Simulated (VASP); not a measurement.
Write the native input for VASP 6.6.1 that does the following.

| Property | Result |
| --- | --- |
| Task | single point |
| Functional | PBE |
| Potentials or basis | VASP PAW PBE potentials, release 64 (Ni, Si) |
| Cutoff | 600 eV |
| k mesh | 14 × 14 × 14 |
| Occupations | gaussian, width 0.1 eV |
| Spin | no spin polarisation |
| Dipole correction | no |
| Further INCAR settings | ALGO = Normal; EDIFF = 1e-06; NBANDS = 16 |

The structure of Si2Ni lies in POSCAR:

```
Si2Ni
1.0
    0.0000000000      2.6950000000      2.6950000000
    2.6950000000      0.0000000000      2.6950000000
    2.6950000000      2.6950000000      0.0000000000
Ni Si
1 2
Direct
    0.0000000000      0.0000000000      0.0000000000
    0.2500000000      0.2500000000      0.2500000000
    0.7500000000      0.7500000000      0.7500000000
```

These files were run (other wordings do the same):

INCAR

```
SYSTEM = Si2Ni
PREC = Accurate
ENCUT = 600
EDIFF = 1E-6
ISMEAR = 0
SIGMA = 0.1
LREAL = .False.
LASPH = .True.
NELM = 120
ALGO = Normal
ISIF = 2
LWAVE = .False.
LCHARG = .False.
GGA = PE
NBANDS = 16
GGA_COMPAT = .False.
```

KPOINTS

```
Automatic mesh
0
Gamma
  14 14 14
  0 0 0
```

Potentials or basis: VASP PAW PBE potentials, release 64 (Ni, Si).

Command:

```console
$ cat potpaw_PBE.64/Ni/POTCAR potpaw_PBE.64/Si/POTCAR > POTCAR
$ mpirun -np 1 vasp_std > vasp.out
```

Results of the run:

```yaml
Pressure: 4.7 GPa
Band_gap_on_the_k_mesh: zero (bands 9 and 10 overlap by 2.12 eV)
```

Caveat: the cell stands under pressure.

Run time: 79 s on 1 thread of Intel Xeon 8481C, on a shared host, peak memory 0.22 GiB.
